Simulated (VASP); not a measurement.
Set up this calculation in VASP 6.6.1, as the native input.

```yaml
Task: single point
Functional: PBE
Potentials_or_basis: VASP PAW PBE potentials, release 64 (Cd, Te)
Cutoff: 500 eV
k_mesh: 3 × 3 × 3
Occupations: gaussian, width 0.2 eV
Spin: no spin polarisation
Dipole_correction: no
Further_INCAR_settings: ALGO = Normal; EDIFF = 1e-06; NBANDS = 59
```

The structure of Cd3Te2 lies in POSCAR:

```
Cd3Te2
1.0
   -4.2024453529      4.2024453529      4.2024453529
    4.2024453529     -4.2024453529      4.2024453529
    4.2024453529      4.2024453529     -4.2024453529
Cd Te
6 4
Direct
    0.5000000000      0.2500000000      0.7500000000
    0.5000000000      0.7500000000      0.2500000000
    0.7500000000      0.5000000000      0.2500000000
    0.2500000000      0.5000000000      0.7500000000
    0.2500000000      0.7500000000      0.5000000000
    0.7500000000      0.2500000000      0.5000000000
    0.6430571953      0.6430571953      0.6430571953
    0.0000000000      0.0000000000      0.3569428047
    0.0000000000      0.3569428047      0.0000000000
    0.3569428047      0.0000000000      0.0000000000
```

The cell was generated, and may not be a known phase.

The input as run:

INCAR

```
SYSTEM = Cd3Te2
ALGO = Normal
EDIFF = 1E-6
ENCUT = 500
GGA = PE
GGA_COMPAT = .False.
ISIF = 2
ISMEAR = 0
LASPH = .True.
LCHARG = .False.
LREAL = .False.
LWAVE = .False.
NBANDS = 59
NELM = 120
PREC = Accurate
SIGMA = 0.2
```

KPOINTS

```
k-points
0
Gamma
  3 3 3
  0 0 0
```

Potentials or basis: VASP PAW PBE potentials, release 64 (Cd, Te).

Run with:

```console
$ cat potpaw_PBE.64/Cd/POTCAR potpaw_PBE.64/Te/POTCAR > POTCAR
$ mpirun -np 1 vasp_std > vasp.out
```

Results of the run:

- Pressure: 0.0 GPa
- Largest force: 0.008 eV/Å
- Band gap on the k mesh: zero (bands 48 and 49 overlap by 1.02 eV)

Caveat: spin-orbit coupling is left out, which moves the levels of the heavy elements.

Wall time 2.1 min on 1 thread of Intel Xeon 8481C, on a shared host, peak memory 0.4 GiB.
